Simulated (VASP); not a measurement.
Input of a VASP 6.6.1 run:

INCAR

```
PREC = Accurate
ENCUT = 600
EDIFF = 1E-7
ISMEAR = 0
SIGMA = 0.2
LREAL = False
LASPH = True
NELM = 120
ALGO = Normal
ISIF = 3
LWAVE = False
LCHARG = False
GGA = PE
IBRION = 2
NSW = 36
EDIFFG = -0.08
GGA_COMPAT = False
NELMIN = 4
```

The input KPOINTS:

```
regular mesh
0
Gamma
  4 4 4
```

File POSCAR:

```
B3N
1.0
    0.0000000000      3.2167342600      3.2167342600
    3.2167342600      0.0000000000      3.2167342600
    3.2167342600      3.2167342600      0.0000000000
B N
6 2
Direct
    0.0000000000      0.0000000000      0.0000000000
    0.2500000000      0.2500000000      0.2500000000
    0.6250000000      0.6250000000      0.6250000000
    0.6250000000      0.6250000000      0.1250000000
    0.6250000000      0.1250000000      0.6250000000
    0.1250000000      0.6250000000      0.6250000000
    0.7500000000      0.7500000000      0.7500000000
    0.5000000000      0.5000000000      0.5000000000
```

Potentials or basis: VASP PAW PBE potentials, release 64 (B, N).

Command:

```bash
$ cat potpaw_PBE.64/B/POTCAR potpaw_PBE.64/N/POTCAR > POTCAR
$ mpirun -np 1 vasp_std > vasp.out
```

Problem. Predict the band gap on the k mesh.

Solution. Zero (bands 14 and 15 overlap by 1.50 eV).

Problem. Predict the space group after relaxing (to 0.1 Å).

Solution. Fd-3m (No. 227).

Problem. Predict the relaxed volume.

Solution. 9.25 Å³/atom.

Step by step:
```tsv
step	energy change (eV)	largest force (eV/Å)	pressure (GPa)	volume (Å³)
1	0.0000	0.0000	21.42	66.57
2	-0.3592	0.0000	-7.67	77.87
3	-0.4557	0.0000	0.04	73.98
```

Caveat: the k points lie up to 0.41 Å⁻¹ apart in the final cell, too coarse for converged energies and pressures of a metal.

The PBE cell relaxation behind this (8 atoms in its input) took 42 s of wall time on one MPI rank of Intel Xeon 8481C. The host was shared with other jobs.
